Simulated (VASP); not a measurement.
Zr16H4C: single point with PBE

System: Zr16H4C, a slab with vacuum.

```
Zr C H
1.0
     6.46725    0.00000    0.00000
    -3.23363    5.60080    0.00000
     0.00000    0.00000   27.55594
Zr C H
16 1 4
Direct
  0.33333 0.16667 0.29032
  0.33333 0.66667 0.29032
  0.83333 0.16667 0.29032
  0.83333 0.66667 0.29032
  0.16667 0.33333 0.38408
  0.16667 0.83333 0.38408
  0.66667 0.33333 0.38408
  0.66667 0.83333 0.38408
  0.33332 0.16655 0.48089
  0.33332 0.66668 0.48088
  0.83318 0.16653 0.48093
  0.83325 0.66661 0.48088
  0.16671 0.33340 0.56908
  0.16661 0.83326 0.56923
  0.66664 0.33345 0.56925
  0.66642 0.83315 0.56940
  0.51038 0.89881 0.73452
  0.69785 0.95342 0.72787
  0.46082 0.82771 0.77139
  0.48528 0.05329 0.73032
  0.39746 0.76071 0.70829
```

```
Program                : VASP 6.6.1
Task                   : single point
Functional             : PBE
Potentials or basis    : VASP PAW PBE potentials, release 64 (Zr_sv, C, H)
Cutoff                 : 520 eV
k mesh                 : 4 × 4 × 1
Occupations            : gaussian, width 0.1 eV
Spin                   : no spin polarisation
Dipole correction      : yes
Further INCAR settings : ALGO = Normal; EDIFF = 1e-06; NBANDS = 116; NELMDL = -8
```

```json
{
  "Largest force": "0.559 eV/Å",
  "Band gap on the k mesh": "zero (bands 100 and 101 overlap by 0.84 eV)"
}
```

Forces on the atoms (eV/Å):
```
Zr  -0.002  0.001  0.554
Zr   0.000 -0.002  0.552
Zr   0.001  0.001  0.554
Zr   0.000  0.000  0.552
Zr   0.000 -0.001 -0.557
Zr  -0.001  0.000 -0.559
Zr   0.000  0.000 -0.557
Zr   0.000  0.001 -0.556
Zr   0.004 -0.003 -0.001
Zr   0.004  0.008  0.007
Zr  -0.004 -0.008  0.005
Zr  -0.004  0.004  0.017
Zr   0.001 -0.001  0.009
Zr  -0.003  0.000 -0.004
Zr  -0.001  0.001 -0.003
Zr   0.003 -0.001 -0.012
C    0.000  0.012 -0.008
H    0.025  0.009 -0.003
H   -0.002 -0.014  0.037
H   -0.012  0.018 -0.002
H   -0.010 -0.026 -0.024
```

Levels at points of the mesh, in eV from the Fermi level:
```tsv
k point	band 100	band 101	band 102	band 103	band 104	band 105
(0.00, 0.00, 0.00)	0.65	0.74	0.74	0.74	0.78	0.78
(0.50, 0.00, 0.00)	-0.28	-0.16	-0.15	0.03	0.03	0.24
(0.00, 0.50, 0.00)	-0.28	-0.16	-0.16	0.03	0.03	0.24
(0.50, 0.50, 0.00)	-0.28	-0.16	-0.15	0.03	0.03	0.24
```

Run time: 90 min on 1 thread of AMD EPYC 9755 128-Core Processor, on a shared host, peak memory 1.4 GiB.
